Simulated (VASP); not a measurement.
# Sn (P6_3/mmc) in VASP: relaxation of cell and atoms with r2SCAN

Aim: the relaxation of cell and atoms of Sn with r2SCAN.

Everything below comes from runs of VASP 6.6.1. Logs are shortened: lines on timing, memory, paths and dates and some standing lists are left out, and cuts for length are marked.

## (1) The cell of the first run

The structure is hexagonal, space group P6_3/mmc (No. 194). The conventional cell has a = 4.656 Å, b = 4.656 Å, c = 7.683 Å, α = 90.00°, β = 90.00°, γ = 120.00°. Sn (site symmetry 3m) has 4 Sn at 2.85 to 2.88 Å within 3.8 Å.

This isn't the form of Sn at room conditions, which is tetragonal (white tin).

## (2) Relaxation of cell and atoms, r2SCAN

Contents of POSCAR:

```
Sn
1.0
    4.6562556551      0.0000000000      0.0000000000
   -2.3281278275      4.0324356838      0.0000000000
    0.0000000000      0.0000000000      7.6828218308
Sn
4
Direct
    0.3333333333      0.6666666667      0.4375000000
    0.6666666667      0.3333333333      0.9375000000
    0.6666666667      0.3333333333      0.5625000000
    0.3333333333      0.6666666667      0.0625000000
```

Contents of INCAR.step1:

```
SYSTEM = Sn
ALGO = Normal ; EDIFF = 1E-5
EDIFFG = -0.005 ; ENCUT = 550
GGA = PE ; GGA_COMPAT = .False.
IBRION = 2 ; ISIF = 3
ISMEAR = 0 ; KPAR = 4
LASPH = .True. ; LCHARG = .False.
LREAL = .False. ; LWAVE = .True.
NELM = 120 ; NELMIN = 4
NSW = 100 ; PREC = Accurate
SIGMA = 0.01
```

Contents of INCAR.step2:

```
SYSTEM = Sn
ALGO = Normal ; EDIFF = 1E-7
EDIFFG = -0.01 ; ENCUT = 550
GGA_COMPAT = .False. ; IBRION = 2
ISIF = 3 ; ISMEAR = 0
ISTART = 1 ; KPAR = 4
LASPH = .True. ; LCHARG = .False.
LMIXTAU = .True. ; LREAL = .False.
LWAVE = .False. ; METAGGA = R2SCAN
NELM = 120 ; NELMIN = 4
NSW = 100 ; PREC = Accurate
SIGMA = 0.01
```

Contents of KPOINTS:

```
k-points
0
Gamma
  9 9 6
  0 0 0
```

Potentials or basis: VASP PAW PBE potentials, release 64 (Sn_d).

The run is started by

```console
$ cat potpaw_PBE.64/Sn_d/POTCAR > POTCAR
$ cp INCAR.step1 INCAR
$ mpirun -np 4 vasp_std > vasp.out
$ cp INCAR.step2 INCAR
$ mpirun -np 4 vasp_std > vasp.out
```

OUTCAR:

```text
SYSTEM = Sn
   EDIFF = 1E-7
   EDIFFG = -0.01
   ENCUT = 550
   IBRION = 2
   ISIF = 3
   ISMEAR = 0
   ISTART = 1
   LASPH = .True.
   LREAL = .False.
   METAGGA = R2SCAN
   NELM = 120
   NELMIN = 4
   NSW = 100
   PREC = Accurate

 ion  position               nearest neighbor table
   1  0.333  0.667  0.438-   3 2.85   3 2.85   3 2.85   4 2.88
   2  0.667  0.333  0.938-   4 2.85   4 2.85   4 2.85   3 2.88
   3  0.667  0.333  0.562-   1 2.85   1 2.85   1 2.85   2 2.88
   4  0.333  0.667  0.062-   2 2.85   2 2.85   2 2.85   1 2.88

  LATTYP: Found a hexagonal cell.
 ALAT       =     4.6562556551
 C/A-ratio  =     1.6500000000

  Lattice vectors:

 A1 = (   4.6562556551,   0.0000000000,   0.0000000000)
 A2 = (  -2.3281278275,   4.0324356838,   0.0000000000)
 A3 = (   0.0000000000,   0.0000000000,   7.6828218308)

Analysis of symmetry for initial positions (statically):
=====================================================================
 Subroutine PRICEL returns:
 Original cell was already a primitive cell.

 Routine SETGRP: Setting up the symmetry group for a
 hexagonal supercell.

 Subroutine GETGRP returns: Found 24 space group operations
 (whereof 12 operations were pure point group operations)
 out of a pool of 24 trial point group operations.

The static configuration has the point symmetry D_3d.
 The point group associated with its full space group is D_6h.

Analysis of symmetry for dynamics (positions and initial velocities):
=====================================================================
 Subroutine PRICEL returns:
 Original cell was already a primitive cell.

 Routine SETGRP: Setting up the symmetry group for a
 hexagonal supercell.

 Subroutine GETGRP returns: Found 24 space group operations
 (whereof 12 operations were pure point group operations)
 out of a pool of 24 trial point group operations.

The dynamic configuration has the point symmetry D_3d.
 The point group associated with its full space group is D_6h.

 Subroutine INISYM returns: Found 24 space group operations
 (whereof 12 operations are pure point group operations),
 and found     1 'primitive' translations

----------------------------------------------------------------------------------------

                                     Primitive cell

  volume of cell :     144.2531

  direct lattice vectors                    reciprocal lattice vectors
     4.656255655  0.000000000  0.000000000     0.214764840  0.123994538  0.000000000
    -2.328127827  4.032435684  0.000000000     0.000000000  0.247989076  0.000000000
     0.000000000  0.000000000  7.682821831     0.000000000  0.000000000  0.130160509

  length of vectors
     4.656255655  4.656255655  7.682821831     0.247989076  0.247989076  0.130160509

  position of ions in fractional coordinates (direct lattice)
     0.333333333  0.666666667  0.437500000
     0.666666667  0.333333333  0.937500000
     0.666666667  0.333333333  0.562500000
     0.333333333  0.666666667  0.062500000

  ion indices of the primitive-cell ions
   primitive index   ion index
                 1           1
                 2           2
                 3           3
                 4           4

----------------------------------------------------------------------------------------

 KPOINTS: k-points

Automatic generation of k-mesh.
 Grid dimensions read from file:
 generate k-points for:    9    9    6

 Generating k-lattice:

  Cartesian coordinates                     Fractional coordinates (reciprocal lattice)
     0.023862760  0.013777171  0.000000000     0.111111111 -0.000000000  0.000000000
     0.000000000  0.027554342  0.000000000     0.000000000  0.111111111  0.000000000
     0.000000000  0.000000000  0.021693418     0.000000000  0.000000000  0.166666667

  Length of vectors
     0.027554342  0.027554342  0.021693418

  Shift w.r.t. Gamma in fractional coordinates (k-lattice)
     0.000000000  0.000000000  0.000000000

 Subroutine IBZKPT returns following result:
 ===========================================

 Found     48 irreducible k-points:

 Following reciprocal coordinates:
            Coordinates               Weight
  0.000000  0.000000  0.000000      1.000000
  0.111111  0.000000  0.000000      6.000000
  0.222222  0.000000  0.000000      6.000000
  0.333333  0.000000  0.000000      6.000000
  0.444444  0.000000  0.000000      6.000000
  0.111111  0.111111  0.000000      6.000000
[... 16 lines left out ...]
  0.333333  0.222222  0.166667     24.000000
  0.333333  0.333333  0.166667      4.000000
 [... further k-points ...]
   k-points           NKPTS =     48   k-points in BZ     NKDIM =     48   number of bands    NBANDS=     33
   number of dos      NEDOS =    301   number of ions     NIONS =      4
   total plane-waves  NPLWV =  77760
   dimension x,y,z NGX =    36 NGY =   36 NGZ =   60
   dimension x,y,z NGXF=    72 NGYF=   72 NGZF=  120
   ions per type =               4
   NGX,Y,Z   is equivalent  to a cutoff of  12.85, 12.85, 12.98 a.u.
   NGXF,Y,Z  is equivalent  to a cutoff of  25.71, 25.71, 25.97 a.u.
 SYSTEM =  Sn
   PREC   = accura    normal or accurate (medium, high low for compatibility)
   ISTART =      1    job   : 0-new  1-cont  2-samecut
   ICHARG =      0    charge: 1-file 2-atom 10-const
   ISPIN  =      1    spin polarized calculation?
   LNONCOLLINEAR =      F non collinear calculations
   LSORBIT =      F    spin-orbit coupling
   LASPH  =      T    aspherical Exc in radial PAW
   ENCUT  =  550.0 eV  40.42 Ry    6.36 a.u.   8.90  8.90 14.69*2*pi/ulx,y,z
   NELM   =    120;   NELMIN=  4; NELMDL=  0     # of ELM steps
   EDIFF  = 0.1E-06   stopping-criterion for ELM
   LREAL  =      F    real-space projection
   EDIFFG = -.1E-01   stopping-criterion for IOM
   NSW    =    100    number of steps for IOM
   IBRION =      2    ionic relax: 0-MD 1-quasi-New 2-CG
   NFREE  =      1    steps in history (QN), initial steepest desc. (CG)
   ISIF   =      3    stress and relaxation
   ISYM   =      2    0-nonsym 1-usesym 2-fastsym
   POTIM  = 0.5000    time-step for ionic-motion
   TEBEG  =    0.0;   TEEND  =   0.0 temperature during run
   PSTRESS=    0.0 pullay stress
   NELECT =      56.0000    total number of electrons
   NUPDOWN=      -1.0000    fix difference up-down
   EMIN   =  10.00;   EMAX   =-10.00  energy-range for DOS
   EFERMI =   0.00;   METHOD = LEGACY
   ISMEAR =     0;   SIGMA  =   0.01  broadening in eV -4-tet -1-fermi 0-gaus
   EFERMI_NEDOS =   21; number of points for ismear=-14 and -15
   IALGO  =     38    algorithm
   IMIX   =      4    mixing-type and parameters
     AMIX     =   0.40;   BMIX     =  1.00
     AMIX_MAG =   1.60;   BMIX_MAG =  1.00
  volume/ion in A,a.u.               =      36.06       243.37
  Fermi-wavevector in a.u.,A,eV,Ry     =   1.194252  2.256808 19.405131  1.426237
  Thomas-Fermi vector in A             =   2.330246
   LORBIT       =      0    0 simple, 1 ext, 2 COOP (PROOUT), +10 PAW based schemes
   METAGGA = R2SCAN    functional components
   LHFCALC =     F    Hartree Fock is set to
   AEXX    =    0.0000 exact exchange contribution
   IVDW    =     0    specifies the selected vdW correction
   LEPSILON=     F    determine dielectric tensor
   LRPA    =     F    only Hartree local field effects (RPA)
 conjugate gradient relaxation of ions
 non-spin polarized calculation
 Gauss-broadening in eV      SIGMA  =   0.01
  energy-cutoff  :      550.00
  volume of cell :      144.25
 maximum number of plane-waves:      4251
 NGX is ok and might be reduce to    36

--------------------------------------- Ionic step        1  -------------------------------------------

 number of electron      56.0000017 magnetization

 Free energy of the ion-electron system (eV)
  ---------------------------------------------------
  ext. energy  EPLUGINS =         0.00000000
  ---------------------------------------------------
  free energy    TOTEN  =       -98.92230312 eV

  energy without entropy =      -98.92224635  energy(sigma->0) =      -98.92227474

------------------------ aborting loop because EDIFF is reached ----------------------------------------

  FORCE on cell =-STRESS in cart. coord.  units (eV):
  Direction    XX          YY          ZZ          XY          YZ          ZX
  --------------------------------------------------------------------------------------
  -------------------------------------------------------------------------------------
  Total       -0.6184932     -0.6184932     -0.9701110     -0.0000000     -0.0000000      0.0000000
  in kB       -6.8694261     -6.8694261    -10.7747450     -0.0000000     -0.0000000      0.0000000
  external PRESSURE =      -8.1711991 kB  Pullay stress =       0.0000000 kB
[... 213 lines left out ...]
  energy  without entropy=      -98.9303094556  energy(sigma->0) =      -98.93032096

--------------------------------------- Ionic step        7  -------------------------------------------

 number of electron      55.9999978 magnetization

 Free energy of the ion-electron system (eV)
  ---------------------------------------------------
  ext. energy  EPLUGINS =         0.00000000
  ---------------------------------------------------
  free energy    TOTEN  =       -98.93035542 eV

  energy without entropy =      -98.93033918  energy(sigma->0) =      -98.93034730

 E-fermi :   5.2092     XC(G=0):  -9.4265

 val. band max:        5.1962535567   @ k =   0.0000   0.0000   0.1667
 cond. band min:       5.2197963904   @ k =   0.0000   0.0000   0.1667
 fundamental gap:      0.0235428337
 Fermi energy:         5.2092030528

 k-point     1 :       0.0000    0.0000    0.0000
  band No.  band energies     occupation
      1     -17.1609      2.00000
      2     -17.1609      2.00000
      3     -17.1075      2.00000
      4     -17.1072      2.00000
      5     -17.1072      2.00000
      6     -17.0868      2.00000
[... 853 lines left out ...]
     32       9.7942      0.00000
     33       9.7942      0.00000

 [... further k-points ...]
[... 5 lines left out ...]
  --------------------------------------------------------------------------------------
  -------------------------------------------------------------------------------------
  Total       -0.0025614     -0.0025614      0.0019303     -0.0000000     -0.0000000     -0.0000000
  in kB       -0.0290330     -0.0290330      0.0218793     -0.0000000     -0.0000000     -0.0000000
  external PRESSURE =      -0.0120622 kB  Pullay stress =       0.0000000 kB
[... 19 lines left out ...]
  FREE ENERGIE OF THE ION-ELECTRON SYSTEM (eV)
  ---------------------------------------------------
  free  energy   TOTEN  =       -98.9303554194 eV

  energy  without entropy=      -98.9303391792  energy(sigma->0) =      -98.93034730

 reached required accuracy - stopping structural energy minimisation
```

It took 13 min on 4 MPI ranks of Intel Xeon 6975P-C (Granite Rapids), shared host; peak memory 0.41 GiB.

Results:

```yaml
Free_energy: -98.9304 eV
Relaxed_volume: 35.34 Å³/atom
Relaxed_cell: a = 4.627 Å, b = 4.627 Å, c = 7.623 Å, α = 90.00°, β = 90.00°, γ = 120.00°
Space_group_after_relaxing_to_0.1_Å: P6_3/mmc (No. 194)
Energy_gained_by_relaxing: 2.0 meV/atom
Ionic_steps: 7
Pressure_after_relaxing: 0.0 GPa
Largest_force_after_relaxing: 0.003 eV/Å
```

Forces in eV/Å, atoms in the order of the input:
```
Sn   0.000  0.000 -0.003
Sn   0.000  0.000 -0.003
Sn   0.000  0.000  0.003
Sn   0.000  0.000  0.003
```

Step by step:
```csv
step,energy change (eV),largest force (eV/Å),pressure (GPa),volume (Å³)
1,0.0000,0.0528,-0.82,144.25
2,-0.0070,0.0150,0.29,140.45
3,-0.0080,0.0041,-0.01,141.41
4,-0.0080,0.0051,-0.02,141.47
5,-0.0080,0.0106,-0.01,141.42
6,-0.0080,0.0127,-0.01,141.41
7,-0.0081,0.0031,0.00,141.35
```

Final structure:
```xyz
4
Lattice="4.6273 0.0000 0.0000 -2.3137 4.0074 0.0000 0.0000 0.0000 7.6227" Properties=species:S:1:pos:R:3 pbc="T T T"
Sn    0.0000    2.6716    3.3321
Sn    2.3137    1.3358    7.1434
Sn    2.3137    1.3358    4.2906
Sn    0.0000    2.6716    0.4793
```

Levels at points of the mesh, in eV from the Fermi level:
| k point | band 26 | band 27 | band 28 | band 29 | band 30 | band 31 |
| --- | --- | --- | --- | --- | --- | --- |
| (0.00, 0.00, 0.00) | -0.51 | -0.07 | -0.06 | 0.14 | 0.14 | 2.07 |
| (0.00, 0.00, 0.50) | -0.69 | -0.69 | -0.69 | 0.53 | 0.53 | 3.02 |

Caveat: the PAW data sets were made with another functional, which shifts forces and pressure a little; spin-orbit coupling is left out, which moves the levels of the heavy elements.
